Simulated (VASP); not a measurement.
Set up this calculation in VASP 6.6.1, as the native input.

```
Task                   : single point
Functional             : PBE
Potentials or basis    : VASP PAW PBE potentials, release 64 (Cs_sv, Pr_3), 4f in core
Cutoff                 : 500 eV
k mesh                 : 3 × 3 × 4
Occupations            : gaussian, width 0.2 eV
Spin                   : no spin polarisation
Dipole correction      : no
Further INCAR settings : ALGO = Normal; EDIFF = 1e-06; NBANDS = 27
```

The structure of Cs3Pr lies in POSCAR:

```
Cs3Pr
1.0
    7.7027087790      0.0000000000      0.0000000000
    0.0000000000      7.7027087790      0.0000000000
    0.0000000000      0.0000000000      6.3407487201
Cs Pr
3 1
Direct
    0.0000000000      0.0000000000      0.0000000000
    0.5000000000      0.0000000000      0.0000000000
    0.0000000000      0.5000000000      0.0000000000
    0.0000000000      0.0000000000      0.5000000000
```

The cell was generated, and may not be a known phase.

These files were run (other wordings do the same):

INCAR

```
SYSTEM = Cs3Pr
PREC     = Accurate       ! precision mode
ENCUT    = 500            ! plane-wave cutoff, eV
EDIFF    = 1E-6           ! SCF threshold, eV
ISMEAR   = 0              ! smearing method
SIGMA    = 0.2            ! smearing width, eV
LREAL    = .False.        ! projectors in reciprocal space
LASPH    = .True.         ! aspherical terms in the spheres
NELM     = 200            ! most SCF steps
ALGO     = Normal         ! electronic algorithm
ISIF     = 2              ! what is computed and relaxed
LWAVE    = .False.        ! write WAVECAR
LCHARG   = .True.         ! write CHGCAR
GGA      = PE             ! functional
LELF     = .True.         ! ELF
LVHAR    = .True.       
NBANDS   = 27             ! bands
GGA_COMPAT= .False.      
LMAXMIX  = 6              ! l up to which the mixer works
```

KPOINTS

```
regular mesh
0
Gamma
  3 3 4
  0 0 0
```

Potentials or basis: VASP PAW PBE potentials, release 64 (Cs_sv, Pr_3), 4f in core.

Launch:

```sh
$ cat potpaw_PBE.64/Cs_sv/POTCAR potpaw_PBE.64/Pr_3/POTCAR > POTCAR
$ mpirun -np 1 vasp_std > vasp.out
```

Results of the run:

| Quantity | Value |
| --- | --- |
| Pressure | 0.5 GPa |
| Band gap on the k mesh | zero (bands 19 and 20 overlap by 0.52 eV) |

Caveat: spin-orbit coupling is left out, which moves the levels of the heavy elements; the 4f electrons are frozen in the core, so they carry no moment and show no levels.

Wall time 2.2 min on 1 thread of Intel(R) Xeon(R) Platinum 8488C (Sapphire Rapids), with other jobs on the host, peak memory 0.41 GiB.
